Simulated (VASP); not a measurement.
# NbC in VASP: a series of runs

Runs on NbC. Level: PBE. Tasks: single point.

All numbers are computed with VASP 6.6.1; they aren't measurements. Logs are shortened: lines on timing, memory, paths and dates and some standing lists are left out, and cuts for length are marked.

## 1. The cell of the first run

The cell holds a wire with vacuum, 12 atoms: a = 13.500 Å, b = 13.800 Å, c = 4.238 Å, α = 90.00°, β = 90.00°, γ = 90.00°.

## 2. Single point, PBE

INCAR reads:

```
PREC = Accurate
ENCUT = 520
EDIFF = 1E-6
ISMEAR = 0
SIGMA = 0.05
LREAL = False
LASPH = True
NELM = 120
ALGO = Normal
ISIF = 2
LWAVE = False
LCHARG = True
GGA = PE
LELF = True
LVHAR = True
NBANDS = 63
GGA_COMPAT = False
```

KPOINTS reads:

```
regular mesh
0
Gamma
  1 1 8
```

POSCAR reads:

```
NbC
1.0
   13.5000000000      0.0000000000      0.0000000000
    0.0000000000     13.8000000000      0.0000000000
    0.0000000000      0.0000000000      4.2376276135
Nb C
6 6
Direct
    0.5058980958      0.5057814962      0.0000000000
    0.4953677000      0.3485048540      0.5000000000
    0.5138628903      0.6540542739      0.5000000000
    0.3451345437      0.4954629685      0.5000000000
    0.6574608437      0.5135649814      0.5000000000
    0.3410548738      0.3445024338      0.0000000000
    0.3263210284      0.4904473004      0.0000000000
    0.6659043495      0.4864482094      0.0000000000
    0.3380204544      0.3415407724      0.5000000000
    0.5023519417      0.5023154927      0.5000000000
    0.4902458446      0.3300717105      0.0000000000
    0.4861488130      0.6622992470      0.0000000000
```

Potentials or basis: VASP PAW PBE potentials, release 64 (Nb_sv, C).

On the command line:

```bash
cat potpaw_PBE.64/Nb_sv/POTCAR potpaw_PBE.64/C/POTCAR > POTCAR
mpirun -np 1 vasp_std > vasp.out
```

OUTCAR:

```text
PREC = Accurate
   ENCUT = 520
   EDIFF = 1E-6
   ISMEAR = 0
   LREAL = False
   LASPH = True
   NELM = 120
   ISIF = 2
   GGA = PE

 ion  position               nearest neighbor table
   1  0.506  0.506  0.000-  10 2.12  10 2.12  12 2.18   8 2.18   7 2.43  11 2.43   5 2.95   5 2.95
                             3 2.95   3 2.95   4 3.04   4 3.04   2 3.04   2 3.04
   2  0.495  0.349  0.500-  10 2.12   9 2.13  11 2.14  11 2.14   4 2.87   6 2.97   6 2.97   1 3.04
                             1 3.04
   3  0.514  0.654  0.500-  10 2.10  12 2.15  12 2.15   5 2.74   1 2.95   1 2.95
   4  0.345  0.495  0.500-  10 2.12   9 2.13   7 2.14   7 2.14   2 2.87   6 2.97   6 2.97   1 3.04
                             1 3.04
   5  0.657  0.514  0.500-  10 2.10   8 2.15   8 2.15   3 2.74   1 2.95   1 2.95
   6  0.341  0.345  0.000-   7 2.02  11 2.02   9 2.12   9 2.12   2 2.97   2 2.97   4 2.97   4 2.97

   7  0.326  0.490  0.000-   6 2.02   4 2.14   4 2.14   1 2.43
   8  0.666  0.486  0.000-   5 2.15   5 2.15   1 2.18
   9  0.338  0.342  0.500-   6 2.12   6 2.12   4 2.13   2 2.13
  10  0.502  0.502  0.500-   5 2.10   3 2.10   1 2.12   1 2.12   4 2.12   2 2.12
  11  0.490  0.330  0.000-   6 2.02   2 2.14   2 2.14   1 2.43
  12  0.486  0.662  0.000-   3 2.15   3 2.15   1 2.18

  LATTYP: Found a simple orthorhombic cell.
 ALAT       =     4.2376276135
 B/A-ratio  =     3.1857447684
 C/A-ratio  =     3.2565390966

  Lattice vectors:

 A1 = (   0.0000000000,   0.0000000000,   4.2376276135)
 A2 = (  13.5000000000,   0.0000000000,   0.0000000000)
 A3 = (   0.0000000000,  13.8000000000,   0.0000000000)

Analysis of symmetry for initial positions (statically):
=====================================================================
 Subroutine PRICEL returns:
 Original cell was already a primitive cell.

 Routine SETGRP: Setting up the symmetry group for a
 simple orthorhombic supercell.

 Subroutine GETGRP returns: Found  2 space group operations
 (whereof  2 operations were pure point group operations)
 out of a pool of  8 trial point group operations.

The static configuration has the point symmetry C_1h.

Analysis of symmetry for dynamics (positions and initial velocities):
=====================================================================
 Subroutine PRICEL returns:
 Original cell was already a primitive cell.

 Routine SETGRP: Setting up the symmetry group for a
 simple orthorhombic supercell.

 Subroutine GETGRP returns: Found  2 space group operations
 (whereof  2 operations were pure point group operations)
 out of a pool of  8 trial point group operations.

The dynamic configuration has the point symmetry C_1h.

 Subroutine INISYM returns: Found  2 space group operations
 (whereof  2 operations are pure point group operations),
 and found     1 'primitive' translations

----------------------------------------------------------------------------------------

                                     Primitive cell

  volume of cell :     789.4700

  direct lattice vectors                    reciprocal lattice vectors
    13.500000000  0.000000000  0.000000000     0.074074074  0.000000000  0.000000000
     0.000000000 13.800000000  0.000000000     0.000000000  0.072463768  0.000000000
     0.000000000  0.000000000  4.237627613     0.000000000  0.000000000  0.235981094

  length of vectors
    13.500000000 13.800000000  4.237627613     0.074074074  0.072463768  0.235981094

  position of ions in fractional coordinates (direct lattice)
     0.505898096  0.505781496  0.000000000
     0.495367700  0.348504854  0.500000000
     0.513862890  0.654054274  0.500000000
     0.345134544  0.495462968  0.500000000
     0.657460844  0.513564981  0.500000000
     0.341054874  0.344502434  0.000000000
     0.326321028  0.490447300  0.000000000
     0.665904350  0.486448209  0.000000000
     0.338020454  0.341540772  0.500000000
     0.502351942  0.502315493  0.500000000
     0.490245845  0.330071711  0.000000000
     0.486148813  0.662299247  0.000000000

  ion indices of the primitive-cell ions
   primitive index   ion index
                 1           1
                 2           2
                 3           3
                 4           4
                 5           5
                 6           6
                 7           7
                 8           8
                 9           9
                10          10
                11          11
                12          12

----------------------------------------------------------------------------------------

 KPOINTS: regular mesh

Automatic generation of k-mesh.
 Grid dimensions read from file:
 generate k-points for:    1    1    8

 Generating k-lattice:

  Cartesian coordinates                     Fractional coordinates (reciprocal lattice)
     0.074074074  0.000000000  0.000000000     1.000000000  0.000000000  0.000000000
     0.000000000  0.072463768  0.000000000     0.000000000  1.000000000  0.000000000
     0.000000000  0.000000000  0.029497637     0.000000000  0.000000000  0.125000000

  Length of vectors
     0.074074074  0.072463768  0.029497637

  Shift w.r.t. Gamma in fractional coordinates (k-lattice)
     0.000000000  0.000000000  0.000000000

 Subroutine IBZKPT returns following result:
 ===========================================

 Found      5 irreducible k-points:

 Following reciprocal coordinates:
            Coordinates               Weight
  0.000000  0.000000  0.000000      1.000000
  0.000000  0.000000  0.125000      2.000000
  0.000000  0.000000  0.250000      2.000000
  0.000000  0.000000  0.375000      2.000000
  0.000000  0.000000  0.500000      1.000000
   k-points           NKPTS =      5   k-points in BZ     NKDIM =      5   number of bands    NBANDS=     63
   number of dos      NEDOS =    301   number of ions     NIONS =     12
   total plane-waves  NPLWV = 345600
   dimension x,y,z NGX =   100 NGY =  108 NGZ =   32
   dimension x,y,z NGXF=   200 NGYF=  216 NGZF=   64
   ions per type =               6   6
   NGX,Y,Z   is equivalent  to a cutoff of  12.31, 13.01, 12.55 a.u.
   NGXF,Y,Z  is equivalent  to a cutoff of  24.63, 26.02, 25.11 a.u.
 SYSTEM =  unknown system
   PREC   = accura    normal or accurate (medium, high low for compatibility)
   ISTART =      0    job   : 0-new  1-cont  2-samecut
   ICHARG =      2    charge: 1-file 2-atom 10-const
   ISPIN  =      1    spin polarized calculation?
   LNONCOLLINEAR =      F non collinear calculations
   LSORBIT =      F    spin-orbit coupling
   LASPH  =      T    aspherical Exc in radial PAW
   ENCUT  =  520.0 eV  38.22 Ry    6.18 a.u.  25.10 25.66  7.88*2*pi/ulx,y,z
   NELM   =    120;   NELMIN=  2; NELMDL= -5     # of ELM steps
   EDIFF  = 0.1E-05   stopping-criterion for ELM
   LREAL  =      F    real-space projection
   EDIFFG = 0.1E-04   stopping-criterion for IOM
   NSW    =      0    number of steps for IOM
   IBRION =     -1    ionic relax: 0-MD 1-quasi-New 2-CG
   NFREE  =      0    steps in history (QN), initial steepest desc. (CG)
   ISIF   =      2    stress and relaxation
   ISYM   =      2    0-nonsym 1-usesym 2-fastsym
   POTIM  = 0.5000    time-step for ionic-motion
   TEBEG  =    0.0;   TEEND  =   0.0 temperature during run
   PSTRESS=    0.0 pullay stress
   NELECT =     102.0000    total number of electrons
   NUPDOWN=      -1.0000    fix difference up-down
   EMIN   =  10.00;   EMAX   =-10.00  energy-range for DOS
   EFERMI =   0.00;   METHOD = LEGACY
   ISMEAR =     0;   SIGMA  =   0.05  broadening in eV -4-tet -1-fermi 0-gaus
   EFERMI_NEDOS =   21; number of points for ismear=-14 and -15
   IALGO  =     38    algorithm
   IMIX   =      4    mixing-type and parameters
     AMIX     =   0.40;   BMIX     =  1.00
     AMIX_MAG =   1.60;   BMIX_MAG =  1.00
  volume/ion in A,a.u.               =      65.79       443.97
  Fermi-wavevector in a.u.,A,eV,Ry     =   0.827618  1.563970  9.319321  0.684951
  Thomas-Fermi vector in A             =   1.939853
   LORBIT       =      0    0 simple, 1 ext, 2 COOP (PROOUT), +10 PAW based schemes
   GGA     = PE    functional components
   LHFCALC =     F    Hartree Fock is set to
   AEXX    =    0.0000 exact exchange contribution
   IVDW    =     0    specifies the selected vdW correction
   LEPSILON=     F    determine dielectric tensor
   LRPA    =     F    only Hartree local field effects (RPA)
 non-spin polarized calculation
 Gauss-broadening in eV      SIGMA  =   0.05
  energy-cutoff  :      520.00
  volume of cell :      789.47
 maximum number of plane-waves:     21312
   NGX = 51   NGY = 51   NGZ = 15

 number of electron     102.0000002 magnetization

 Free energy of the ion-electron system (eV)
  ---------------------------------------------------
  ext. energy  EPLUGINS =         0.00000000
  ---------------------------------------------------
  free energy    TOTEN  =      -107.47845789 eV

  energy without entropy =     -107.46698418  energy(sigma->0) =     -107.47272103

 E-fermi :  -0.9271     XC(G=0):  -3.5444

 val. band max:       -0.9538972937   @ k =   0.0000   0.0000   0.1250
 cond. band min:      -0.8915150596   @ k =   0.0000   0.0000   0.0000
 fundamental gap:      0.0623822341
 Fermi energy:        -0.9271491624

 k-point     1 :       0.0000    0.0000    0.0000
  band No.  band energies     occupation
      1     -56.5137      2.00000
      2     -56.4468      2.00000
      3     -56.1742      2.00000
      4     -55.9771      2.00000
      5     -55.8614      2.00000
      6     -55.8453      2.00000
[... 55 lines left out ...]
     62       0.6463      0.00000
     63       1.5916      0.00000

 k-point     2 :       0.0000    0.0000    0.1250
  band No.  band energies     occupation
      1     -56.5120      2.00000
      2     -56.4467      2.00000
      3     -56.1754      2.00000
      4     -55.9735      2.00000
      5     -55.8613      2.00000
      6     -55.8492      2.00000
[... 253 lines left out ...]
     62       1.3688      0.00000
     63       1.3913      0.00000

------------------------ aborting loop because EDIFF is reached ----------------------------------------

  FORCE on cell =-STRESS in cart. coord.  units (eV):
  Direction    XX          YY          ZZ          XY          YZ          ZX
  --------------------------------------------------------------------------------------
  -------------------------------------------------------------------------------------
  Total       -0.3423441     -0.3441369     -0.4125142      0.0614502      0.0000000      0.0000000
  in kB       -0.6947647     -0.6984030     -0.8371703      0.1247092      0.0000000      0.0000000
  external PRESSURE =      -0.7434460 kB  Pullay stress =       0.0000000 kB

 VOLUME and BASIS-vectors are now :
 -----------------------------------------------------------------------------
  energy-cutoff  :      520.00
  volume of cell :      789.47
      direct lattice vectors                 reciprocal lattice vectors
    13.500000000  0.000000000  0.000000000     0.074074074  0.000000000  0.000000000
     0.000000000 13.800000000  0.000000000     0.000000000  0.072463768  0.000000000
     0.000000000  0.000000000  4.237627613     0.000000000  0.000000000  0.235981094

 POSITION                                       TOTAL-FORCE (eV/Angst)
 -----------------------------------------------------------------------------------
      6.82962      6.97978      0.00000         0.006686      0.006850      0.000000
      6.68746      4.80937      2.11881        -0.027431      0.033305      0.000000
      6.93715      9.02595      2.11881         0.006996     -0.043668      0.000000
      4.65932      6.83739      2.11881         0.033059     -0.027566      0.000000
      8.87572      7.08720      2.11881        -0.043761      0.007219      0.000000
      4.60424      4.75413      0.00000         0.022717      0.022304      0.000000
      4.40533      6.76817      0.00000         0.005515     -0.006490      0.000000
      8.98971      6.71299      0.00000        -0.015016      0.004322      0.000000
      4.56328      4.71326      2.11881        -0.007315     -0.007294      0.000000
      6.78175      6.93195      2.11881         0.020779      0.020606      0.000000
      6.61832      4.55499      0.00000        -0.006534      0.005413      0.000000
      6.56301      9.13973      0.00000         0.004305     -0.015001      0.000000
 -----------------------------------------------------------------------------------
    total drift:                                0.000342      0.000212     -0.000000

  FREE ENERGIE OF THE ION-ELECTRON SYSTEM (eV)
  ---------------------------------------------------
  free  energy   TOTEN  =      -107.4784578865 eV

  energy  without entropy=     -107.4669841828  energy(sigma->0) =     -107.47272103
```

Wall time 8.3 min (1 thread of Intel Xeon 6975P-C (Granite Rapids), shared host); peak memory 0.75 GiB.

Results:

| Quantity | Value |
| --- | --- |
| Free energy | -107.4785 eV |
| Largest force | 0.044 eV/Å |
| Band gap on the k mesh | zero (band 51 reaches -0.69 eV, above the bottom of band 52 at -1.11 eV) |

Forces on the atoms (eV/Å):
```
Nb   0.007  0.007  0.000
Nb  -0.027  0.033  0.000
Nb   0.007 -0.044  0.000
Nb   0.033 -0.028  0.000
Nb  -0.044  0.007  0.000
Nb   0.023  0.022  0.000
C    0.006 -0.006  0.000
C   -0.015  0.004  0.000
C   -0.007 -0.007  0.000
C    0.021  0.021  0.000
C   -0.007  0.005  0.000
C    0.004 -0.015  0.000
```

## 3. Single point, PBE

This run uses another cell than the first one, of 69.63 Å³/atom, 1.058 times its volume.

INCAR reads:

```
SYSTEM = NbC
PREC = Accurate ; ENCUT = 520
EDIFF = 1E-6 ; ISMEAR = 0
SIGMA = 0.05 ; LREAL = .False.
LASPH = .True. ; NELM = 120
ALGO = Normal ; ISIF = 2
LWAVE = .False. ; LCHARG = .False.
GGA = PE ; NBANDS = 63
GGA_COMPAT = .False.
```

KPOINTS reads:

```
regular mesh
0
Gamma
  1 1 8
  0 0 0
```

POSCAR reads:

```
NbC
1.0
   13.5000000000      0.0000000000      0.0000000000
    0.0000000000     13.8000000000      0.0000000000
    0.0000000000      0.0000000000      4.4850863839
Nb C
6 6
Direct
    0.5000000000      0.5000000000      0.0000000000
    0.5000000000      0.3374968701      0.5000000000
    0.5000000000      0.6625031299      0.5000000000
    0.3338856895      0.5000000000      0.5000000000
    0.6661143105      0.5000000000      0.5000000000
    0.3338856895      0.3374968701      0.0000000000
    0.3338856895      0.5000000000      0.0000000000
    0.6661143105      0.5000000000      0.0000000000
    0.3338856895      0.3374968701      0.5000000000
    0.5000000000      0.5000000000      0.5000000000
    0.5000000000      0.3374968701      0.0000000000
    0.5000000000      0.6625031299      0.0000000000
```

Potentials or basis: VASP PAW PBE potentials, release 64 (Nb_sv, C).

On the command line:

```bash
cat potpaw_PBE.64/Nb_sv/POTCAR potpaw_PBE.64/C/POTCAR > POTCAR
mpirun -np 1 vasp_std > vasp.out
```

Wall time 10 min (1 thread of Intel Xeon 6975P-C (Granite Rapids), shared host); peak memory 0.78 GiB.

The run converged. Its results:

| Item | Value |
| --- | --- |
| Free energy | -104.0287 eV |
| Largest force | 3.820 eV/Å |
| Band gap on the k mesh | zero (band 51 reaches -1.05 eV, above the bottom of band 52 at -1.12 eV) |

Forces on the atoms (eV/Å):
```
Nb   1.213  1.213  0.000
Nb  -1.969  3.273  0.000
Nb   0.482 -3.211  0.000
Nb   3.273 -1.970  0.000
Nb  -3.212  0.482  0.000
Nb   2.640  2.642  0.000
C   -1.102 -1.955  0.000
C    0.133 -0.050  0.000
C    0.666  0.666  0.000
C   -0.119 -0.118  0.000
C   -1.954 -1.103  0.000
C   -0.051  0.132  0.000
```

Levels at points of the mesh, in eV from the Fermi level:
```tsv
k point	band 47	band 48	band 49	band 50	band 51	band 52	band 53	band 54	band 55	band 56
(0.00, 0.00, 0.00)	-0.73	-0.55	-0.35	0.00	0.00	0.18	0.23	0.24	0.49	0.51
(0.00, 0.00, 0.50)	-1.54	-1.02	-0.85	-0.46	0.03	0.46	0.76	0.80	0.97	1.04
```
